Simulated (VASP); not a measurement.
# Si4S (C2/m) in VASP: single point with PBE

Aim: the single point of Si4S with PBE.

Program: VASP 6.6.1. These are calculated values, not measurements. Logs are shortened: lines on timing, memory, paths and dates and some standing lists are left out, and cuts for length are marked.

## Step 1: The cell of the first run

It takes space group C2/m (No. 12, monoclinic). The conventional cell has a = 5.107 Å, b = 5.013 Å, c = 6.746 Å, α = 90.00°, β = 104.13°, γ = 90.00°. Within 3.2 Å of Si (site symmetry 1) lie 6 Si at 2.45 to 2.70 Å and 1 S at 2.47 Å. Within 3.3 Å of S (site symmetry 2/m) lie 4 Si at 2.47 Å.

The cell was generated, and may not be a known phase.

## Step 2: Single point, PBE

INCAR reads:

```
PREC = Accurate ; ENCUT = 500
EDIFF = 1E-6 ; ISMEAR = 0
SIGMA = 0.2 ; LREAL = F
LASPH = T ; NELM = 120
ALGO = Normal ; ISIF = 2
LWAVE = F ; LCHARG = F
GGA = PE ; NBANDS = 19
GGA_COMPAT = F
```

KPOINTS reads:

```
regular mesh
0
Gamma
  5 5 3
```

POSCAR reads:

```
Si4S
1.0
    2.5451831518     -2.5067479859     -0.2066892058
    2.5451831518      2.5067479859     -0.2066892058
   -1.1123579841      0.0000000000      6.6538908504
Si S
4 1
Direct
    0.6775119003      0.1668193047      0.1771742655
    0.8331806953      0.3224880997      0.8228257345
    0.3224880997      0.8331806953      0.8228257345
    0.1668193047      0.6775119003      0.1771742655
    0.5000000000      0.5000000000      0.5000000000
```

Potentials or basis: VASP PAW PBE potentials, release 64 (Si, S).

On the command line:

```bash
> cat potpaw_PBE.64/Si/POTCAR potpaw_PBE.64/S/POTCAR > POTCAR
> mpirun -np 1 vasp_std > vasp.out
```

OUTCAR:

```text
PREC = Accurate
   ENCUT = 500
   EDIFF = 1E-6
   ISMEAR = 0
   LREAL = F
   LASPH = T
   NELM = 120
   ISIF = 2
   GGA = PE

 ion  position               nearest neighbor table
   1  0.678  0.167  0.177-   4 2.45   5 2.47   4 2.55   4 2.55   4 2.56   3 2.60   2 2.70
   2  0.833  0.322  0.823-   3 2.45   5 2.47   3 2.55   3 2.55   3 2.56   4 2.60   1 2.70
   3  0.322  0.833  0.823-   2 2.45   5 2.47   2 2.55   2 2.55   2 2.56   1 2.60   4 2.70
   4  0.167  0.678  0.177-   1 2.45   5 2.47   1 2.55   1 2.55   1 2.56   2 2.60   3 2.70
   5  0.500  0.500  0.500-   1 2.47   2 2.47   3 2.47   4 2.47

  LATTYP: Found a base centered monoclinic cell.
 ALAT       =     5.1071235364
 B/A-ratio  =     0.9816672607
 C/A-ratio  =     1.3209449125
 COS(beta)  =    -0.2441785386

  Lattice vectors:

 A1 = (   2.5451831518,  -2.5067479859,  -0.2066892058)
 A2 = (   2.5451831518,   2.5067479859,  -0.2066892058)
 A3 = (  -1.1123579841,   0.0000000000,   6.6538908504)

Analysis of symmetry for initial positions (statically):
=====================================================================
 Subroutine PRICEL returns:
 Original cell was already a primitive cell.

 Routine SETGRP: Setting up the symmetry group for a
 base centered monoclinic supercell.

 Subroutine GETGRP returns: Found  4 space group operations
 (whereof  4 operations were pure point group operations)
 out of a pool of  4 trial point group operations.

The static configuration has the point symmetry C_2h.

Analysis of symmetry for dynamics (positions and initial velocities):
=====================================================================
 Subroutine PRICEL returns:
 Original cell was already a primitive cell.

 Routine SETGRP: Setting up the symmetry group for a
 base centered monoclinic supercell.

 Subroutine GETGRP returns: Found  4 space group operations
 (whereof  4 operations were pure point group operations)
 out of a pool of  4 trial point group operations.

The dynamic configuration has the point symmetry C_2h.

 Subroutine INISYM returns: Found  4 space group operations
 (whereof  4 operations are pure point group operations),
 and found     1 'primitive' translations

----------------------------------------------------------------------------------------

                                     Primitive cell

  volume of cell :      83.7527

  direct lattice vectors                    reciprocal lattice vectors
     2.545183152 -2.506747986 -0.206689206     0.199153194 -0.199461614  0.033293249
     2.545183152  2.506747986 -0.206689206     0.199153194  0.199461614  0.033293249
    -1.112357984  0.000000000  6.653890850     0.012372555  0.000000000  0.152356378

  length of vectors
     3.578332456  3.578332456  6.746228853     0.283822781  0.283822781  0.152857928

  position of ions in fractional coordinates (direct lattice)
     0.677511900  0.166819305  0.177174265
     0.833180695  0.322488100  0.822825735
     0.322488100  0.833180695  0.822825735
     0.166819305  0.677511900  0.177174265
     0.500000000  0.500000000  0.500000000

  ion indices of the primitive-cell ions
   primitive index   ion index
                 1           1
                 2           2
                 3           3
                 4           4
                 5           5

----------------------------------------------------------------------------------------

 KPOINTS: regular mesh

Automatic generation of k-mesh.
 Grid dimensions read from file:
 generate k-points for:    5    5    3

 Generating k-lattice:

  Cartesian coordinates                     Fractional coordinates (reciprocal lattice)
     0.039830639 -0.039892323  0.006658650     0.200000000 -0.000000000  0.000000000
     0.039830639  0.039892323  0.006658650    -0.000000000  0.200000000  0.000000000
     0.004124185  0.000000000  0.050785459    -0.000000000 -0.000000000  0.333333333

  Length of vectors
     0.056764556  0.056764556  0.050952643

  Shift w.r.t. Gamma in fractional coordinates (k-lattice)
     0.000000000  0.000000000  0.000000000

 Subroutine IBZKPT returns following result:
 ===========================================

 Found     24 irreducible k-points:

 Following reciprocal coordinates:
            Coordinates               Weight
  0.000000  0.000000  0.000000      1.000000
  0.200000  0.000000 -0.000000      4.000000
  0.400000 -0.000000 -0.000000      4.000000
  0.200000  0.200000 -0.000000      2.000000
  0.400000  0.200000  0.000000      4.000000
 -0.400000  0.200000  0.000000      4.000000
[... 16 lines left out ...]
 -0.200000 -0.400000  0.333333      4.000000
 -0.200000 -0.200000  0.333333      2.000000
   k-points           NKPTS =     24   k-points in BZ     NKDIM =     24   number of bands    NBANDS=     19
   number of dos      NEDOS =    301   number of ions     NIONS =      5
   total plane-waves  NPLWV =  39200
   dimension x,y,z NGX =    28 NGY =   28 NGZ =   50
   dimension x,y,z NGXF=    56 NGYF=   56 NGZF=  100
   ions per type =               4   1
   NGX,Y,Z   is equivalent  to a cutoff of  13.01, 13.01, 12.32 a.u.
   NGXF,Y,Z  is equivalent  to a cutoff of  26.02, 26.02, 24.64 a.u.
 SYSTEM =  unknown system
   PREC   = accura    normal or accurate (medium, high low for compatibility)
   ISTART =      0    job   : 0-new  1-cont  2-samecut
   ICHARG =      2    charge: 1-file 2-atom 10-const
   ISPIN  =      1    spin polarized calculation?
   LNONCOLLINEAR =      F non collinear calculations
   LSORBIT =      F    spin-orbit coupling
   LASPH  =      T    aspherical Exc in radial PAW
   ENCUT  =  500.0 eV  36.75 Ry    6.06 a.u.   6.52  6.52 12.30*2*pi/ulx,y,z
   NELM   =    120;   NELMIN=  2; NELMDL= -5     # of ELM steps
   EDIFF  = 0.1E-05   stopping-criterion for ELM
   LREAL  =      F    real-space projection
   EDIFFG = 0.1E-04   stopping-criterion for IOM
   NSW    =      0    number of steps for IOM
   IBRION =     -1    ionic relax: 0-MD 1-quasi-New 2-CG
   NFREE  =      0    steps in history (QN), initial steepest desc. (CG)
   ISIF   =      2    stress and relaxation
   ISYM   =      2    0-nonsym 1-usesym 2-fastsym
   POTIM  = 0.5000    time-step for ionic-motion
   TEBEG  =    0.0;   TEEND  =   0.0 temperature during run
   PSTRESS=    0.0 pullay stress
   NELECT =      22.0000    total number of electrons
   NUPDOWN=      -1.0000    fix difference up-down
   EMIN   =  10.00;   EMAX   =-10.00  energy-range for DOS
   EFERMI =   0.00;   METHOD = LEGACY
   ISMEAR =     0;   SIGMA  =   0.20  broadening in eV -4-tet -1-fermi 0-gaus
   EFERMI_NEDOS =   21; number of points for ismear=-14 and -15
   IALGO  =     38    algorithm
   IMIX   =      4    mixing-type and parameters
     AMIX     =   0.40;   BMIX     =  1.00
     AMIX_MAG =   1.60;   BMIX_MAG =  1.00
  volume/ion in A,a.u.               =      16.75       113.04
  Fermi-wavevector in a.u.,A,eV,Ry     =   1.048454  1.981291 14.956282  1.099256
  Thomas-Fermi vector in A             =   2.183376
   LORBIT       =      0    0 simple, 1 ext, 2 COOP (PROOUT), +10 PAW based schemes
   GGA     = PE    functional components
   LHFCALC =     F    Hartree Fock is set to
   AEXX    =    0.0000 exact exchange contribution
   IVDW    =     0    specifies the selected vdW correction
   LEPSILON=     F    determine dielectric tensor
   LRPA    =     F    only Hartree local field effects (RPA)
 non-spin polarized calculation
 Gauss-broadening in eV      SIGMA  =   0.20
  energy-cutoff  :      500.00
  volume of cell :       83.75
 maximum number of plane-waves:      2146
 NGX is ok and might be reduce to    28

 number of electron      22.0000000 magnetization

 Free energy of the ion-electron system (eV)
  ---------------------------------------------------
  ext. energy  EPLUGINS =         0.00000000
  ---------------------------------------------------
  free energy    TOTEN  =       -24.36475978 eV

  energy without entropy =      -24.33304639  energy(sigma->0) =      -24.34890308

 E-fermi :   7.7601     XC(G=0): -10.4121

 val. band max:        7.7188806628   @ k =  -0.4000  -0.4000   0.3333
 cond. band min:       7.7741102654   @ k =   0.2000   0.2000  -0.0000
 fundamental gap:      0.0552296026
 Fermi energy:         7.7600722497

 k-point     1 :       0.0000    0.0000    0.0000
  band No.  band energies     occupation
      1      -6.9528      2.00000
      2      -4.0781      2.00000
      3      -3.0227      2.00000
      4       3.9554      2.00000
      5       4.0318      2.00000
      6       4.6044      2.00000
[... 11 lines left out ...]
     18      13.2735      0.00000
     19      13.7809      0.00000

 k-point     2 :       0.2000    0.0000   -0.0000
  band No.  band energies     occupation
      1      -6.6676      2.00000
      2      -3.8812      2.00000
      3      -2.5008      2.00000
      4       1.3698      2.00000
      5       2.9149      2.00000
      6       4.0693      2.00000
[... 11 lines left out ...]
     18      12.7118      0.00000
     19      13.3973      0.00000

 k-point     3 :       0.4000   -0.0000   -0.0000
  band No.  band energies     occupation
      1      -6.0945      2.00000
      2      -3.1603      2.00000
      3      -1.2975      2.00000
      4      -1.2269      2.00000
      5       1.1431      2.00000
      6       2.7670      2.00000
[... 11 lines left out ...]
     18      12.8116      0.00000
     19      13.4854      0.00000

 k-point     4 :       0.2000    0.2000   -0.0000
  band No.  band energies     occupation
      1      -6.4061      2.00000
      2      -3.7269      2.00000
      3      -1.8887      2.00000
      4       1.1190      2.00000
      5       2.6001      2.00000
      6       3.3995      2.00000
[... 407 lines left out ...]
     18      15.6835      0.00000
     19      16.3228      0.00000

 k-point    23 :      -0.2000   -0.4000    0.3333
  band No.  band energies     occupation
      1      -5.9004      2.00000
      2      -2.7527      2.00000
      3      -1.2608      2.00000
      4      -0.5543      2.00000
      5       1.1267      2.00000
      6       3.1946      2.00000
[... 11 lines left out ...]
     18      13.7721      0.00000
     19      14.6459      0.00000

 k-point    24 :      -0.2000   -0.2000    0.3333
  band No.  band energies     occupation
      1      -6.3624      2.00000
      2      -3.9903      2.00000
      3      -1.4728      2.00000
      4       1.3668      2.00000
      5       2.2550      2.00000
      6       2.6022      2.00000
[... 11 lines left out ...]
     18      12.9849      0.00000
     19      14.1096      0.00000

------------------------ aborting loop because EDIFF is reached ----------------------------------------

  FORCE on cell =-STRESS in cart. coord.  units (eV):
  Direction    XX          YY          ZZ          XY          YZ          ZX
  --------------------------------------------------------------------------------------
  -------------------------------------------------------------------------------------
  Total       -0.0074159     -0.2837631      0.1220725      0.0000000      0.0000000     -0.2994639
  in kB       -0.1418657     -5.4283453      2.3352282      0.0000000      0.0000000     -5.7286990
  external PRESSURE =      -1.0783276 kB  Pullay stress =       0.0000000 kB

 VOLUME and BASIS-vectors are now :
 -----------------------------------------------------------------------------
  energy-cutoff  :      500.00
  volume of cell :       83.75
      direct lattice vectors                 reciprocal lattice vectors
     2.545183152 -2.506747986 -0.206689206     0.199153194 -0.199461614  0.033293249
     2.545183152  2.506747986 -0.206689206     0.199153194  0.199461614  0.033293249
    -1.112357984  0.000000000  6.653890850     0.012372555  0.000000000  0.152356378

 POSITION                                       TOTAL-FORCE (eV/Angst)
 -----------------------------------------------------------------------------------
      1.95190     -1.28018      1.00438        -0.051700      0.075744      0.005331
      2.02611     -1.28018      5.23613         0.051700      0.075744     -0.005331
      2.02611      1.28018      5.23613         0.051700     -0.075744     -0.005331
      1.95190      1.28018      1.00438        -0.051700     -0.075744      0.005331
      1.98900      0.00000      3.12026         0.000000      0.000000      0.000000
 -----------------------------------------------------------------------------------
    total drift:                                0.000000      0.000000      0.000000

  FREE ENERGIE OF THE ION-ELECTRON SYSTEM (eV)
  ---------------------------------------------------
  free  energy   TOTEN  =       -24.3647597758 eV

  energy  without entropy=      -24.3330463885  energy(sigma->0) =      -24.34890308
```

Run time: 31 s. Hardware: 1 thread of Intel Xeon 8481C, shared host; peak memory 0.19 GiB.

Results:

- Free energy: -24.3648 eV
- Pressure: -0.1 GPa
- Largest force: 0.092 eV/Å
- Band gap on the k mesh: zero (bands 11 and 12 overlap by 2.37 eV)

Forces on the atoms (eV/Å):
```
Si  -0.052  0.076  0.005
Si   0.052  0.076 -0.005
Si   0.052 -0.076 -0.005
Si  -0.052 -0.076  0.005
S    0.000  0.000  0.000
```

Levels at points of the mesh, in eV from the Fermi level:
| k point | band 7 | band 8 | band 9 | band 10 | band 11 | band 12 | band 13 | band 14 | band 15 | band 16 |
| --- | --- | --- | --- | --- | --- | --- | --- | --- | --- | --- |
| (0.00, 0.00, 0.00) | -2.91 | -2.74 | -1.66 | -1.49 | -0.83 | -0.15 | 2.15 | 2.23 | 3.31 | 3.49 |

The gap in the log of VASP goes by the Fermi energy; the results here count the filled bands.